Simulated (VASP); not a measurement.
A run of VASP 6.6.1 is set up as follows.

INCAR

```
PREC = Accurate ; ENCUT = 520
EDIFF = 1E-6 ; ISMEAR = 0
SIGMA = 0.15 ; LREAL = F
LASPH = T ; NELM = 80
ALGO = Fast ; ISIF = 2
LWAVE = F ; LCHARG = F
NBANDS = 20
```

The input KPOINTS:

```
Automatic mesh
0
Gamma
  16 16 16
```

Contents of POSCAR:

```
AlAu2
1.0
   -1.6239524285      1.6239524285      4.4812967265
    1.6239524285     -1.6239524285      4.4812967265
    1.6239524285      1.6239524285     -4.4812967265
Al Au
1 2
Direct
    0.0000000000      0.0000000000      0.0000000000
    0.6397166978      0.6397166978      0.0000000000
    0.3602833022      0.3602833022      0.0000000000
```

Potentials or basis: VASP PAW LDA potentials, release 64 (Al, Au).

The run is started by

```console
$ cat potpaw_LDA.64/Al/POTCAR potpaw_LDA.64/Au/POTCAR > POTCAR
$ mpirun -np 1 vasp_std > vasp.out
```

(1) Estimate the pressure.

(2) What does it give for the largest force?

(3) What does it give for the band gap on the k mesh?

Answers

(1) 6.3 GPa.

(2) 3.227 eV/Å.

(3) zero (an odd number of electrons rules out a gap without spin polarisation).

Caveat: the stress differs along the axes, from 2 to 14 GPa; spin-orbit coupling is left out, which moves the levels of the heavy elements; forces of over 1 eV/Å act on the atoms, so gaps and moduli don't describe the material at rest.

Time and hardware: the LDA single point behind this (3 atoms in its input) needed 20 min on one MPI rank of Intel Xeon 8259CL. The host was shared, so the time is rough.
